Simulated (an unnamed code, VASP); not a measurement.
**Two plane-wave programs on Al8H**

File INCAR:

```
SYSTEM = Al8H
ALGO = Normal ; DIPOL = 0.5 0.5 0.294
EDIFF = 1E-6 ; ENCUT = 520
GGA = PE ; IDIPOL = 3
ISIF = 2 ; ISMEAR = 0
LASPH = .TRUE. ; LCHARG = .FALSE.
LDIPOL = .TRUE. ; LREAL = Auto
LWAVE = .FALSE. ; NBANDS = 40
NELM = 80 ; PREC = Accurate
SIGMA = 0.1
```

KPOINTS

```
k-points
0
G
  5 4 1
  0 0 0
```

The input POSCAR:

```
Al8H
1.0
    5.7135165837      0.0000000000      0.0000000000
    0.0000000000      8.0801326415      0.0000000000
    0.0000000000      0.0000000000     22.2432786975
Al H
16 2
Direct
    0.2500000000      0.2500000000      0.1798296040
    0.2500000000      0.7500000000      0.1798296040
    0.7500000000      0.2500000000      0.1798296040
    0.7500000000      0.7500000000      0.1798296040
    0.0000000000      0.0000000000      0.2440458181
    0.0000000000      0.5000000000      0.2440458181
    0.5000000000      0.0000000000      0.2440458181
    0.5000000000      0.5000000000      0.2440458181
    0.2500000000      0.2500000000      0.3102598702
    0.2500000000      0.7500000000      0.3102598702
    0.7500000000      0.2500000000      0.3102598702
    0.7500000000      0.7500000000      0.3102598702
    0.0000000000      0.0000000000      0.3705963860
    0.0000000000      0.5000000000      0.3705963860
    0.5000000000      0.0000000000      0.3705963860
    0.5000000000      0.5000000000      0.3705963860
    0.7500000000     -0.0568678783      0.4339863214
    0.7500000000      0.0568678783      0.4339863214
```

Input for the unnamed code:

```yaml
crystal:
  lattice:
    - [5.7135165837, 0.0, 0.0]
    - [0.0, 8.0801326415, 0.0]
    - [0.0, 0.0, 22.2432786975]
  atoms:
    - { symbol: Al, position: [0.25, 0.25, 0.179829604] }
    - { symbol: Al, position: [0.25, 0.75, 0.179829604] }
    - { symbol: Al, position: [0.75, 0.25, 0.179829604] }
    - { symbol: Al, position: [0.75, 0.75, 0.179829604] }
    - { symbol: Al, position: [0.0, 0.0, 0.2440458181] }
    - { symbol: Al, position: [0.0, 0.5, 0.2440458181] }
    - { symbol: Al, position: [0.5, 0.0, 0.2440458181] }
    - { symbol: Al, position: [0.5, 0.5, 0.2440458181] }
    - { symbol: Al, position: [0.25, 0.25, 0.3102598702] }
    - { symbol: Al, position: [0.25, 0.75, 0.3102598702] }
    - { symbol: Al, position: [0.75, 0.25, 0.3102598702] }
    - { symbol: Al, position: [0.75, 0.75, 0.3102598702] }
    - { symbol: Al, position: [0.0, 0.0, 0.370596386] }
    - { symbol: Al, position: [0.0, 0.5, 0.370596386] }
    - { symbol: Al, position: [0.5, 0.0, 0.370596386] }
    - { symbol: Al, position: [0.5, 0.5, 0.370596386] }
    - { symbol: H, position: [0.75, -0.0568678783, 0.4339863214] }
    - { symbol: H, position: [0.75, 0.0568678783, 0.4339863214] }
basis:
  ecutwfc: 420
kpoints:
  mp_grid: { grid: [5, 4, 1] }
hamiltonian:
  xc: pbe
  pseudopotentials: { kind: paw, paw: { folder: soft_1 } }
scf:
  occupations: { method: gaussian, width: 0.1 }
output:
  forces: true
  eigenvalues: true
efield:
  axis: 3
  dipole_correction: true
  ramp_width: 0.04
```

Alike in both runs: task single point; functional PBE; k mesh 5 × 4 × 1; occupations gaussian, width 0.1 eV; no spin polarisation.

```csv
,VASP,unnamed code
version,VASP 6.6.1,unnamed code
potentials or method,"VASP PAW PBE potentials, release 64 (Al, H)","scalar-relativistic, plane waves, PAW"
plane-wave cutoff (eV),520,420
valence electrons in the cell,50,50
```

VASP gave:

| Property | Result |
| --- | --- |
| gap on the k mesh at the Fermi level (eV) | none |
| rms of the force components (eV/Å) | 0.405 |

Problem. Estimate the unnamed code's values.

Solution. gap on the k mesh at the Fermi level (eV): none; rms of the force components (eV/Å): 0.404.

Atom by atom the forces differ by 0.001 eV/Å (rms over components). A gap of «none» marks a metal or a gap that the smearing closes.

Time and hardware:

- unnamed code: 39 s of wall time on 1 thread of an Arm Neoverse V2, started by `dft run input.yaml --threads 1 --pin off --max-ram 3072MiB --backend cpu --events-out ev --progress --plain --runs-dir out`.

Each time is that of a single run on a shared host, so it is rough. A time includes anything else that the run computed. The unnamed code was a development build. These times show the scale of the cost.
